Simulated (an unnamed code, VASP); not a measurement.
One calculation of Ge, two programs

```
Ge
1.0
     0.00000    2.87634    2.67945
     2.87634    0.00000    2.67945
     2.87634    2.87634    0.00000
Ge
2
Direct
  0.51459 0.48541 0.48541
  0.73541 0.76459 0.76459
```

Change from the starting cell: mode 4 frozen in at -0.082 Å, strain +e along z and -e/2 along x and y -0.0467.

Alike in both runs: task single point; functional LDA; k mesh 14 × 14 × 14; occupations gaussian, width 0.15 eV; no spin polarisation.

|  | VASP | unnamed code |
| --- | --- | --- |
| version | VASP 6.6.1 | unnamed code |
| potentials or method | VASP PAW LDA potentials, release 64 (Ge_d) | scalar-relativistic, plane waves, PAW |
| plane-wave cutoff (eV) | 520 | 420 |
| valence electrons in the cell | 28 | 28 |

|  | VASP | unnamed code | unnamed code less VASP |
| --- | --- | --- | --- |
| gap on the k mesh at the Fermi level (eV) | none | none | - |
| pressure (GPa) | 1.2 | 1.1 | -0.18 |
| traceless stress, the component that is largest in VASP (GPa) | -5.31 | -5.25 | +0.068 |
| rms of the force components (eV/Å) | 1.061 | 1.052 | -0.0081 |

The unnamed code warns that its potentials were made for another functional, while VASP's fit it. LDA's correlation is that of Perdew and Zunger in VASP and of Perdew and Wang (1992) in the unnamed code. Atom by atom the forces differ by 0.008 eV/Å (rms over components). A gap of «none» marks a metal or a gap that the smearing closes.

Run times:

- unnamed code: 8.9 s of wall time on 1 thread of an AMD EPYC 9R45 (Zen 5), started by `dft run input.yaml --threads 1 --pin off --max-ram 2048MiB --backend cpu --events-out ev --progress --plain --runs-dir out`.

Each run was timed once on a host shared with other jobs, which can slow it. A run may also have computed things that aren't shown. The unnamed code was a development build. These times show the scale of the cost.
